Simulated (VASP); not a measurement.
# NbH2 (R3m) in VASP: notebook, part 2 of 2

VASP 6.6.1.

## (3) Electric field gradients, r2SCAN (shortest bond scaled by 0.8)

POSCAR reads:

```
NbH2
1.0
    0.0000000000      2.2845582332      2.2845582332
    2.2845582332      0.0000000000      2.2845582332
    2.2845582332      2.2845582332      0.0000000000
Nb H
1 2
Direct
   -0.0750000000      0.0250000000      0.0250000000
    0.3250000000      0.2250000000      0.2250000000
    0.7500000000      0.7500000000      0.7500000000
```

INCAR.step1 reads:

```
SYSTEM = NbH2
PREC     = Accurate       ! precision mode
ENCUT    = 520            ! plane-wave cutoff, eV
ISMEAR   = -1             ! smearing method
SIGMA    = 0.05           ! smearing width, eV
LREAL    = .False.        ! projectors in reciprocal space
LASPH    = .True.         ! aspherical terms in the spheres
NELM     = 80             ! most SCF steps
NBANDS   = 14             ! bands
GGA      = PE             ! functional
ALGO     = Normal         ! electronic algorithm
EDIFF    = 1E-4           ! SCF threshold, eV
LWAVE    = .True.         ! write WAVECAR
LCHARG   = .False.        ! write CHGCAR
```

INCAR.step2 reads:

```
SYSTEM = NbH2
PREC     = Accurate       ! precision mode
ENCUT    = 520            ! plane-wave cutoff, eV
EDIFF    = 1E-8           ! SCF threshold, eV
ISMEAR   = -1             ! smearing method
SIGMA    = 0.05           ! smearing width, eV
LREAL    = .False.        ! projectors in reciprocal space
LASPH    = .True.         ! aspherical terms in the spheres
NELM     = 80             ! most SCF steps
ALGO     = Normal         ! electronic algorithm
ISIF     = 2              ! what is computed and relaxed
LWAVE    = .False.        ! write WAVECAR
LCHARG   = .False.        ! write CHGCAR
METAGGA  = R2SCAN         ! meta-GGA
LMIXTAU  = .True.       
LEFG     = .True.       
NBANDS   = 14             ! bands
ISTART   = 1
```

KPOINTS reads:

```
Automatic mesh
0
Gamma
  10 10 10
  0 0 0
```

Potentials or basis: VASP PAW PBE potentials, release 64 (Nb_sv, H).

The run is started by

```
> cat potpaw_PBE.64/Nb_sv/POTCAR potpaw_PBE.64/H/POTCAR > POTCAR
> cp INCAR.step1 INCAR
> mpirun -np 1 vasp_std > vasp.out
> cp INCAR.step2 INCAR
> mpirun -np 1 vasp_std > vasp.out
```

OUTCAR:

```text
SYSTEM = NbH2
   PREC = Accurate
   ENCUT = 520
   EDIFF = 1E-8
   ISMEAR = -1
   LREAL = .False.
   LASPH = .True.
   NELM = 80
   ISIF = 2
   METAGGA = R2SCAN
   ISTART = 1

 ion  position               nearest neighbor table
   1  0.925  0.025  0.025-   2 1.58   3 1.92   3 1.92   3 1.92
   2  0.325  0.225  0.225-   1 1.58
   3  0.750  0.750  0.750-   1 1.92   1 1.92   1 1.92

  LATTYP: Found a face centered cubic cell.
 ALAT       =     4.5691164664

  Lattice vectors:

 A1 = (   0.0000000000,   2.2845582332,   2.2845582332)
 A2 = (   2.2845582332,   0.0000000000,   2.2845582332)
 A3 = (   2.2845582332,   2.2845582332,   0.0000000000)

Analysis of symmetry for initial positions (statically):
=====================================================================
 Subroutine PRICEL returns:
 Original cell was already a primitive cell.

 Routine SETGRP: Setting up the symmetry group for a
 face centered cubic supercell.

 Subroutine GETGRP returns: Found  6 space group operations
 (whereof  6 operations were pure point group operations)
 out of a pool of 48 trial point group operations.

The static configuration has the point symmetry C_3v.

Analysis of symmetry for dynamics (positions and initial velocities):
=====================================================================
 Subroutine PRICEL returns:
 Original cell was already a primitive cell.

 Routine SETGRP: Setting up the symmetry group for a
 face centered cubic supercell.

 Subroutine GETGRP returns: Found  6 space group operations
[... 560 lines left out ...]
      9      12.4327      0.00000
     10      12.7523      0.00000
     11      16.0606      0.00000
     12      16.7538      0.00000
     13      20.3635      0.00000
     14      22.9227      0.00000

 [... further k-points ...]

------------------------ aborting loop because EDIFF is reached ----------------------------------------

  FORCE on cell =-STRESS in cart. coord.  units (eV):
  Direction    XX          YY          ZZ          XY          YZ          ZX
  --------------------------------------------------------------------------------------
  -------------------------------------------------------------------------------------
  Total        1.0096868      1.0096868      1.0096868     -1.5740547      1.5740547     -1.5740547
  in kB       67.8360530     67.8360530     67.8360530   -105.7532458    105.7532458   -105.7532458
  external PRESSURE =      67.8360530 kB  Pullay stress =       0.0000000 kB

 VOLUME and BASIS-vectors are now :
 -----------------------------------------------------------------------------
  energy-cutoff  :      520.00
  volume of cell :       23.85
      direct lattice vectors                 reciprocal lattice vectors
     0.000000000  2.284558233  2.284558233    -0.218860694  0.218860694  0.218860694
     2.284558233  0.000000000  2.284558233     0.218860694 -0.218860694  0.218860694
     2.284558233  2.284558233  0.000000000     0.218860694  0.218860694 -0.218860694

 POSITION                                       TOTAL-FORCE (eV/Angst)
 -----------------------------------------------------------------------------------
      0.11423      2.17033      2.17033        -2.888815      2.888815      2.888815
      1.02805      1.25651      1.25651         2.619080     -2.619080     -2.619080
      3.42684      3.42684      3.42684         0.269735     -0.269735     -0.269735
 -----------------------------------------------------------------------------------
    total drift:                                0.000309     -0.000309     -0.000309

  FREE ENERGIE OF THE ION-ELECTRON SYSTEM (eV)
  ---------------------------------------------------
  free  energy   TOTEN  =       -31.8689327890 eV

  energy  without entropy=      -31.8636532999  energy(sigma->0) =      -31.86629304

 Electric field gradients (V/A^2)
---------------------------------------------------------------------
 ion       V_xx      V_yy      V_zz      V_xy      V_xz      V_yz
---------------------------------------------------------------------
   1       0.000    -0.000    -0.000    28.214    28.214   -28.215
   2      -0.000     0.000     0.000    -9.095    -9.095     9.093
   3      -0.000     0.000     0.000     2.200     2.200    -2.203
---------------------------------------------------------------------

 Electric field gradients after diagonalization (V/A^2)
 (convention: |V_zz| > |V_xx| > |V_yy|)
----------------------------------------------------------------------
 ion       V_xx      V_yy      V_zz     asymmetry (V_yy - V_xx)/ V_zz
----------------------------------------------------------------------
   1      28.215    28.214   -56.429       0.000
   2      -9.096    -9.093    18.188       0.000
   3       2.203     2.199    -4.402       0.001
----------------------------------------------------------------------

           NMR quadrupolar parameters

 Cq : quadrupolar parameter    Cq=e*Q*V_zz/h
 eta: asymmetry parameters     (V_yy - V_xx)/ V_zz
 Q  : nuclear electric quadrupole moment in mb (millibarn)
----------------------------------------------------------------------
 ion       Cq(MHz)       eta       Q (mb)
----------------------------------------------------------------------
   1      -0.136       0.000       1.000
   2       0.044       0.000       1.000
   3      -0.011       0.001       1.000
----------------------------------------------------------------------
```

OUTCAR.step1:

```text
SYSTEM = NbH2
   PREC = Accurate
   ENCUT = 520
   ISMEAR = -1
   LREAL = .False.
   LASPH = .True.
   NELM = 80
[... 630 lines left out ...]
      0.11423      2.17033      2.17033        -2.910981      2.910981      2.910981
      1.02805      1.25651      1.25651         2.627841     -2.627841     -2.627841
      3.42684      3.42684      3.42684         0.283140     -0.283140     -0.283140
 -----------------------------------------------------------------------------------
    total drift:                               -0.001076      0.001076      0.001076

  FREE ENERGIE OF THE ION-ELECTRON SYSTEM (eV)
  ---------------------------------------------------
  free  energy   TOTEN  =       -17.0144085496 eV

  energy  without entropy=      -17.0088533082  energy(sigma->0) =      -17.01163093
```

OSZICAR.step1:

```text
N       E                     dE             d eps       ncg     rms          rms(c)
DAV:   1     0.118420126516E+03    0.11842E+03   -0.76201E+03  3248   0.105E+03
DAV:   2    -0.123897094015E+02   -0.13081E+03   -0.12421E+03  3752   0.379E+02
DAV:   3    -0.182223601814E+02   -0.58327E+01   -0.55627E+01  5324   0.637E+01
DAV:   4    -0.184393230738E+02   -0.21696E+00   -0.21658E+00  3988   0.113E+01
DAV:   5    -0.184450846531E+02   -0.57616E-02   -0.57604E-02  4896   0.177E+00    0.994E+00
DAV:   6    -0.171753681414E+02    0.12697E+01   -0.13919E+00  5076   0.139E+01    0.320E+00
DAV:   7    -0.170161197542E+02    0.15925E+00   -0.37397E-01  5378   0.591E+00    0.837E-01
DAV:   8    -0.170140297149E+02    0.20900E-02   -0.31616E-02  4184   0.220E+00    0.295E-01
DAV:   9    -0.170144771756E+02   -0.44746E-03   -0.36105E-03  5224   0.597E-01    0.892E-02
DAV:  10    -0.170144085496E+02    0.68626E-04   -0.22857E-04  3434   0.148E-01
   1 F= -.17014409E+02 E0= -.17011631E+02  d E =-.555524E-02
```

Wall time 96 s (1 thread of AMD EPYC 9R45 (Zen 5), shared host); peak memory 0.14 GiB.

What came out:

```yaml
Free_energy: -31.8689 eV
Pressure: 6.8 GPa
Largest_force: 5.004 eV/Å
Band_gap_on_the_k_mesh: zero (an odd number of electrons rules out a gap without spin polarisation)
Largest_electric_field_gradient_by_atom: Nb -56.4; H +18.2, -4.4 V/Å²
```

Forces in eV/Å, atoms in the order of the input:
```
Nb  -2.889  2.889  2.889
H    2.619 -2.619 -2.619
H    0.270 -0.270 -0.270
```

Stress tensor (GPa, compression positive):
```
  6.78 -10.58 -10.58
-10.58   6.78  10.58
-10.58  10.58   6.78
```

Levels at points of the mesh, in eV from the Fermi level:
```
           k point  band 6  band 7  band 8  band 9  band 10  band 11
(0.00, 0.00, 0.00)   -4.07   -1.27   -1.27    1.31     1.31     1.59
(0.50, 0.00, 0.00)   -5.42   -1.12   -1.12    2.77     2.77     4.55
(0.00, 0.50, 0.00)   -5.52   -1.23   -1.17    2.39     2.79     5.71
(0.50, 0.50, 0.00)   -5.79   -4.00    2.69    2.89     3.08     6.50
```

Electric field gradients, principal values (V/Å²):
| atom | least | middle | greatest (by size) |
| --- | --- | --- | --- |
| 1 Nb | 28.214 | 28.215 | -56.429 |
| 2 H | -9.093 | -9.096 | 18.188 |
| 3 H | 2.199 | 2.203 | -4.402 |

Caveat: the cell differs from its parent crystal (shortest bond scaled by 0.8); the cell stands under pressure; without QUAD_EFG the Cq values of the log hold for a quadrupole moment of 1 mb, not for the nuclei; the PAW data sets were made with another functional, which shifts forces and pressure a little.

## (4) Electric field gradients, r2SCAN (shortest bond scaled by 0.75)

POSCAR reads:

```
NbH2
1.0
    0.0000000000      2.2845582332      2.2845582332
    2.2845582332      0.0000000000      2.2845582332
    2.2845582332      2.2845582332      0.0000000000
Nb H
1 2
Direct
   -0.0937500000      0.0312500000      0.0312500000
    0.3437500000      0.2187500000      0.2187500000
    0.7500000000      0.7500000000      0.7500000000
```

INCAR.step1 reads:

```
ALGO = Normal
EDIFF = 1E-4
ENCUT = 520
GGA = PE
ISMEAR = -1
LASPH = T
LCHARG = F
LREAL = F
LWAVE = T
NBANDS = 14
NELM = 80
PREC = Accurate
SIGMA = 0.05
```

INCAR.step2 reads:

```
ALGO = Normal
EDIFF = 1E-8
ENCUT = 520
ISIF = 2
ISMEAR = -1
ISTART = 1
LASPH = T
LCHARG = F
LEFG = T
LMIXTAU = T
LREAL = F
LWAVE = F
METAGGA = R2SCAN
NBANDS = 14
NELM = 80
PREC = Accurate
SIGMA = 0.05
```

KPOINTS reads:

```
k-points
0
Gamma
  10 10 10
```

Potentials or basis: VASP PAW PBE potentials, release 64 (Nb_sv, H).

The run is started by

```
> cat potpaw_PBE.64/Nb_sv/POTCAR potpaw_PBE.64/H/POTCAR > POTCAR
> cp INCAR.step1 INCAR
> mpirun -np 1 vasp_std > vasp.out
> cp INCAR.step2 INCAR
> mpirun -np 1 vasp_std > vasp.out
```

OUTCAR:

```text
EDIFF = 1E-8
   ENCUT = 520
   ISIF = 2
   ISMEAR = -1
   ISTART = 1
   LASPH = T
   LREAL = F
   METAGGA = R2SCAN
   NELM = 80
   PREC = Accurate

 ion  position               nearest neighbor table
   1  0.906  0.031  0.031-   2 1.48   3 1.91   3 1.91   3 1.91
   2  0.344  0.219  0.219-   1 1.48
   3  0.750  0.750  0.750-   1 1.91   1 1.91   1 1.91

  LATTYP: Found a face centered cubic cell.
 ALAT       =     4.5691164664

  Lattice vectors:

 A1 = (   0.0000000000,   2.2845582332,   2.2845582332)
 A2 = (   2.2845582332,   0.0000000000,   2.2845582332)
 A3 = (   2.2845582332,   2.2845582332,   0.0000000000)

Analysis of symmetry for initial positions (statically):
=====================================================================
 Subroutine PRICEL returns:
 Original cell was already a primitive cell.

 Routine SETGRP: Setting up the symmetry group for a
 face centered cubic supercell.

[... 601 lines left out ...]
     2.284558233  2.284558233  0.000000000     0.218860694  0.218860694 -0.218860694

 POSITION                                       TOTAL-FORCE (eV/Angst)
 -----------------------------------------------------------------------------------
      0.14278      2.14177      2.14177        -4.500226      4.500226      4.500226
      0.99949      1.28506      1.28506         4.153786     -4.153786     -4.153786
      3.42684      3.42684      3.42684         0.346440     -0.346440     -0.346440
 -----------------------------------------------------------------------------------
    total drift:                               -0.000292      0.000292      0.000292

  FREE ENERGIE OF THE ION-ELECTRON SYSTEM (eV)
  ---------------------------------------------------
  free  energy   TOTEN  =       -31.2696170618 eV

  energy  without entropy=      -31.2633584958  energy(sigma->0) =      -31.26648778

 Electric field gradients (V/A^2)
---------------------------------------------------------------------
 ion       V_xx      V_yy      V_zz      V_xy      V_xz      V_yz
---------------------------------------------------------------------
   1       0.000    -0.000    -0.000    34.534    34.534   -34.536
   2      -0.000     0.000     0.000   -13.024   -13.024    13.023
   3       0.000    -0.000    -0.000     2.670     2.670    -2.673
---------------------------------------------------------------------

 Electric field gradients after diagonalization (V/A^2)
 (convention: |V_zz| > |V_xx| > |V_yy|)
----------------------------------------------------------------------
 ion       V_xx      V_yy      V_zz     asymmetry (V_yy - V_xx)/ V_zz
----------------------------------------------------------------------
   1      34.536    34.534   -69.070       0.000
   2     -13.024   -13.023    26.047       0.000
   3       2.673     2.669    -5.343       0.001
----------------------------------------------------------------------

           NMR quadrupolar parameters

 Cq : quadrupolar parameter    Cq=e*Q*V_zz/h
 eta: asymmetry parameters     (V_yy - V_xx)/ V_zz
 Q  : nuclear electric quadrupole moment in mb (millibarn)
----------------------------------------------------------------------
 ion       Cq(MHz)       eta       Q (mb)
----------------------------------------------------------------------
   1      -0.167       0.000       1.000
   2       0.063       0.000       1.000
   3      -0.013       0.001       1.000
----------------------------------------------------------------------
```

Run time: 1.7 min. Hardware: 1 thread of AMD EPYC 9R45 (Zen 5), shared host; peak memory 0.14 GiB.

What came out:

* Free energy: -31.2696 eV
* Pressure: 13.8 GPa
* Largest force: 7.795 eV/Å
* Band gap on the k mesh: zero (an odd number of electrons rules out a gap without spin polarisation)
* Largest electric field gradient by atom: Nb -69.1; H +26.0, -5.3 V/Å²

Forces on the atoms (eV/Å):
```
Nb  -4.500  4.500  4.500
H    4.154 -4.154 -4.154
H    0.346 -0.346 -0.346
```

Electric field gradients, principal values (V/Å²):
```csv
atom,least,middle,greatest (by size)
1 Nb,34.534,34.536,-69.070
2 H,-13.023,-13.024,26.047
3 H,2.669,2.673,-5.343
```

Caveat: the cell differs from its parent crystal (shortest bond scaled by 0.75); the cell stands under pressure; without QUAD_EFG the Cq values of the log hold for a quadrupole moment of 1 mb, not for the nuclei; the PAW data sets were made with another functional, which shifts forces and pressure a little.

## (5) Summary

| cell | gap on the mesh (eV) | pressure (GPa) | largest force (eV/Å) |
| --- | --- | --- | --- |
| as given, shortest bond scaled by 0.85 | none | 2.0 | 2.99 |
| as given, shortest bond scaled by 0.8 | none | 6.8 | 5.00 |
| as given, shortest bond scaled by 0.75 | none | 13.8 | 7.79 |

Alike in all rows: task electric field gradients; level r2SCAN; potentials or basis VASP PAW PBE potentials, release 64 (Nb_sv, H); no spin polarisation; k mesh 10 × 10 × 10; cutoff (eV) 520; smearing fermi-dirac 0.05 eV.

Caveats: the PAW data sets were made with another functional, which shifts forces and pressure a little; the cell stands under pressure (at least some runs).

Total energies depend on the potentials used, so only differences within one code and one set of settings carry meaning.
